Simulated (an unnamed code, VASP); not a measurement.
# SnSe: VASP beside the unnamed code

POSCAR

```
SnSe
1.0
    4.2860948229      0.0000000000      0.0000000000
    0.0000000000      4.2860948229      0.0000000000
    0.0000000000      0.0000000000     10.9898489716
Sn Se
2 2
Direct
    0.5000000000      0.0000000000      0.3713940265
    0.0000000000      0.5000000000      0.6286059735
    0.5000000000      0.0000000000      0.6105382294
    0.0000000000      0.5000000000      0.3849121175
```

Contents of INCAR.step1:

```
SYSTEM = SnSe
PREC     = Accurate       ! precision mode
ENCUT    = 520            ! plane-wave cutoff, eV
ISMEAR   = 0              ! smearing method
SIGMA    = 0.05           ! smearing width, eV
LREAL    = .False.        ! projectors in reciprocal space
LASPH    = .True.         ! aspherical terms in the spheres
NELM     = 100            ! most SCF steps
NBANDS   = 28             ! bands
GGA      = PE             ! functional
ALGO     = Normal         ! electronic algorithm
EDIFF    = 1E-4           ! SCF threshold, eV
LWAVE    = .True.         ! write WAVECAR
LCHARG   = .False.        ! write CHGCAR
```

INCAR.step2

```
SYSTEM = SnSe
PREC     = Accurate       ! precision mode
ENCUT    = 520            ! plane-wave cutoff, eV
EDIFF    = 1E-6           ! SCF threshold, eV
ISMEAR   = 0              ! smearing method
SIGMA    = 0.05           ! smearing width, eV
LREAL    = .False.        ! projectors in reciprocal space
LASPH    = .True.         ! aspherical terms in the spheres
NELM     = 100            ! most SCF steps
ALGO     = Normal         ! electronic algorithm
ISIF     = 2              ! what is computed and relaxed
LWAVE    = .False.        ! write WAVECAR
LCHARG   = .True.         ! write CHGCAR
METAGGA  = R2SCAN         ! meta-GGA
LMIXTAU  = .True.       
LELF     = .True.         ! ELF
LVHAR    = .True.       
NBANDS   = 28             ! bands
ISTART   = 1
```

KPOINTS

```
Automatic mesh
0
Gamma
  6 6 4
  0 0 0
```

Input for the unnamed code:

```yaml
crystal:
  lattice:
    - [4.2860948229, 0.0, 0.0]
    - [0.0, 4.2860948229, 0.0]
    - [0.0, 0.0, 10.9898489716]
  atoms:
    - { symbol: Sn, position: [0.5, 0.0, 0.3713940265] }
    - { symbol: Sn, position: [0.0, 0.5, 0.6286059735] }
    - { symbol: Se, position: [0.5, 0.0, 0.6105382294] }
    - { symbol: Se, position: [0.0, 0.5, 0.3849121175] }
basis:
  ecutwfc: 500
kpoints:
  mp_grid: { grid: [6, 6, 4] }
hamiltonian:
  xc: r2scan
scf:
  occupations: { method: gaussian, width: 0.05 }
output:
  forces: true
  stress: true
  eigenvalues: true
  write_density: true
  write_potential: true
  elf: true
  volumetric_format: npy
```

Alike in both runs: task single point; functional r2SCAN; k mesh 6 × 6 × 4; occupations gaussian, width 0.05 eV; no spin polarisation.

```csv
,VASP,unnamed code
version,VASP 6.6.1,unnamed code
potentials or method,"VASP PAW PBE potentials, release 64 (Sn_d, Se)","scalar-relativistic, plane waves, PAW"
plane-wave cutoff (eV),520,500
valence electrons in the cell,40,60
```

```csv
,VASP,unnamed code,unnamed code less VASP
gap on the k mesh at the Fermi level (eV),1.74,1.75,+0.006
least direct gap on the mesh (eV),1.74,1.75,+0.006
rms of the force components (eV/Å),0.146,0.140,-0.0058
```

VASP's potentials were made for PBE, not for r2SCAN. Atom by atom the forces differ by 0.009 eV/Å (rms over components). VASP's potentials hold 40 valence electrons a cell and the unnamed code's 60, so a difference there can come from the potentials and not from the codes. The unnamed code's warnings: xc potential rough in thin density.

Time and hardware:

- unnamed code: 28 s of wall time on 1 thread of an Intel Xeon Platinum 8488C (Sapphire Rapids), started by `dft run input.yaml --threads 1 --pin off --max-ram 2560MiB --backend cpu --events-out ev --progress --plain --runs-dir out`.

Each time is that of a single run on a shared host, so it is rough. A time includes anything else that the run computed. The unnamed code was a development build. These times show the scale of the cost.
